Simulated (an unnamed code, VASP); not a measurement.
# HfN in VASP and in the unnamed code

File INCAR:

```
SYSTEM = HfN
PREC     = Accurate       ! precision mode
ENCUT    = 520            ! plane-wave cutoff, eV
EDIFF    = 1E-6           ! SCF threshold, eV
ISMEAR   = 0              ! smearing method
SIGMA    = 0.15           ! smearing width, eV
LREAL    = .FALSE.        ! projectors in reciprocal space
LASPH    = .TRUE.         ! aspherical terms in the spheres
NELM     = 80             ! most SCF steps
ALGO     = Normal         ! electronic algorithm
ISIF     = 2              ! what is computed and relaxed
LWAVE    = .FALSE.        ! write WAVECAR
LCHARG   = .TRUE.         ! write CHGCAR
GGA      = PE             ! functional
LELF     = .TRUE.         ! ELF
LVHAR    = .TRUE.       
NBANDS   = 14             ! bands
```

KPOINTS

```
regular mesh
0
G
  18 18 18
  0 0 0
```

Contents of POSCAR:

```
HfN
1.0
    0.0000000000      2.0782800000      2.2590000000
    2.0782800000      0.0000000000      2.2590000000
    2.0782800000      2.0782800000      0.0000000000
Hf N
1 1
Direct
    0.0000000000      0.0000000000      0.0000000000
    0.5000000000      0.5000000000      0.5000000000
```

Input for the unnamed code:

```yaml
crystal:
  lattice:
    - [0.0, 2.07828, 2.259]
    - [2.07828, 0.0, 2.259]
    - [2.07828, 2.07828, 0.0]
  atoms:
    - { symbol: Hf, position: [0.0, 0.0, 0.0] }
    - { symbol: "N", position: [0.5, 0.5, 0.5] }
basis:
  ecutwfc: 420
kpoints:
  mp_grid: { grid: [18, 18, 18] }
hamiltonian:
  xc: pbe
scf:
  occupations: { method: gaussian, width: 0.15 }
output:
  forces: true
  stress: true
  eigenvalues: true
```

Change from the starting cell: strain -0.080 along x and y, +0.000 along z, atoms carried along.

Alike in both runs: task single point; functional PBE; k mesh 18 × 18 × 18; occupations gaussian, width 0.15 eV; no spin polarisation.

|  | VASP | unnamed code |
| --- | --- | --- |
| version | VASP 6.6.1 | unnamed code |
| potentials or method | VASP PAW PBE potentials, release 64 (Hf_pv, N) | scalar-relativistic, plane waves, PAW |
| plane-wave cutoff (eV) | 520 | 420 |
| valence electrons in the cell | 15 | 31 |

```csv
,VASP,unnamed code,unnamed code less VASP
gap on the k mesh at the Fermi level (eV),none,none,-
pressure (GPa),77.3,79.4,+2.10
"traceless stress, the component that is largest in VASP (GPa)",-52.70,-52.43,+0.271
```

A gap of «none» marks a metal or a gap that the smearing closes. Both programs put the cell under a high pressure, so it lies far from rest at this level. VASP's potentials hold 15 valence electrons a cell and the unnamed code's 31, so a difference there can come from the potentials and not from the codes.

Spin-orbit coupling is off throughout. Noted on VASP's run: the cell as given lies far from equilibrium.

Time and hardware:

- unnamed code: 14 s of wall time on 1 thread of an Arm Neoverse V1, started by `dft run input.yaml --threads 1 --pin off --max-ram 2560MiB --backend cpu --events-out ev --progress --plain --runs-dir out`.

Each time is that of a single run on a shared host, so it is rough. A time includes anything else that the run computed. The unnamed code was a development build.
